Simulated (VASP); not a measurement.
# Al3GaN4: single point with PBEsol

Al3GaN4:

```
Al Ga N
1.0
     5.02797   -0.16303   -0.10178
    -0.10118    3.12750   -0.02059
    -0.11270   -0.03554    5.71778
Al Ga N
3 1 4
Direct
  0.51747 0.62520 0.19995
  0.02911 0.58493 0.79078
  0.99046 0.98519 0.34317
  0.41344 0.01104 0.73470
  0.19863 0.91555 0.67370
  0.06208 0.42872 0.13608
  0.66594 0.46855 0.78529
  0.60646 0.98082 0.33632
```

This cell differs from its parent crystal: atoms moved at random and the cell strained at random.

* Program: VASP 6.6.1
* Task: single point
* Functional: PBEsol
* Potentials or basis: VASP PAW PBE potentials, release 64 (Al, Ga_d, N)
* Cutoff: 600 eV
* k mesh: 6 × 8 × 4
* Occupations: gaussian, width 0.05 eV
* Spin: no spin polarisation

```yaml
Pressure: 93.7 GPa
Largest_force: 108.147 eV/Å
Band_gap_on_the_k_mesh: 0.84 eV
```

Forces on the atoms (eV/Å):
```
Al   -6.871 -21.534 -12.921
Al  -11.731 -11.165   9.789
Al   -0.804  -0.763  -2.069
Ga  101.724  24.283  27.539
N   -91.213 -13.865 -36.189
N     2.713   2.338   1.015
N    -1.314   1.100   1.257
N     7.495  19.606  11.579
```

Stress tensor (GPa, compression positive):
```
193.60  79.22  58.89
 79.22  59.06  27.42
 58.89  27.42  28.48
```

Levels at points of the mesh, in eV from the valence-band top:
| k point | band 17 | band 18 | band 19 | band 20 | band 21 | band 22 | band 23 | band 24 | band 25 | band 26 |
| --- | --- | --- | --- | --- | --- | --- | --- | --- | --- | --- |
| (0.00, 0.00, 0.00) | -1.86 | -1.51 | -1.11 | -0.41 | 0.00 | 0.84 | 3.09 | 4.03 | 4.43 | 5.18 |
| (0.50, 0.00, 0.00) | -2.04 | -1.46 | -1.29 | -0.42 | -0.01 | 2.23 | 2.67 | 4.34 | 4.56 | 5.32 |
| (0.00, 0.50, 0.00) | -3.59 | -3.10 | -2.26 | -1.94 | -1.04 | 2.65 | 3.33 | 4.40 | 4.87 | 5.72 |
| (0.50, 0.50, 0.00) | -2.74 | -2.54 | -2.09 | -1.80 | -0.28 | 2.63 | 3.34 | 4.25 | 4.42 | 5.14 |
| (0.00, 0.00, 0.50) | -2.04 | -1.76 | -1.27 | -0.87 | -0.14 | 2.10 | 3.07 | 4.08 | 4.99 | 5.27 |
| (0.50, 0.00, 0.50) | -2.31 | -1.54 | -1.37 | -1.01 | -0.25 | 2.90 | 3.20 | 4.08 | 4.56 | 5.34 |
| (0.00, 0.50, 0.50) | -3.26 | -3.07 | -2.21 | -1.31 | -0.43 | 2.37 | 2.66 | 3.71 | 4.17 | 5.22 |
| (0.50, 0.50, 0.50) | -2.50 | -2.26 | -1.65 | -1.49 | -0.63 | 1.84 | 2.08 | 3.79 | 4.59 | 5.49 |

Run time: 7.5 min on 1 thread of Oxide Virtual Turin-like Processor, with other jobs on the host, peak memory 0.4 GiB.

Caveat: the cell differs from its parent crystal (atoms moved at random and the cell strained at random); atoms lie so close that the PAW spheres overlap strongly, which falsifies energies and pressures; the stress differs along the axes, from 28 to 194 GPa; the PAW data sets were made with another functional, which shifts forces and pressure a little. A k mesh can miss the band edges.
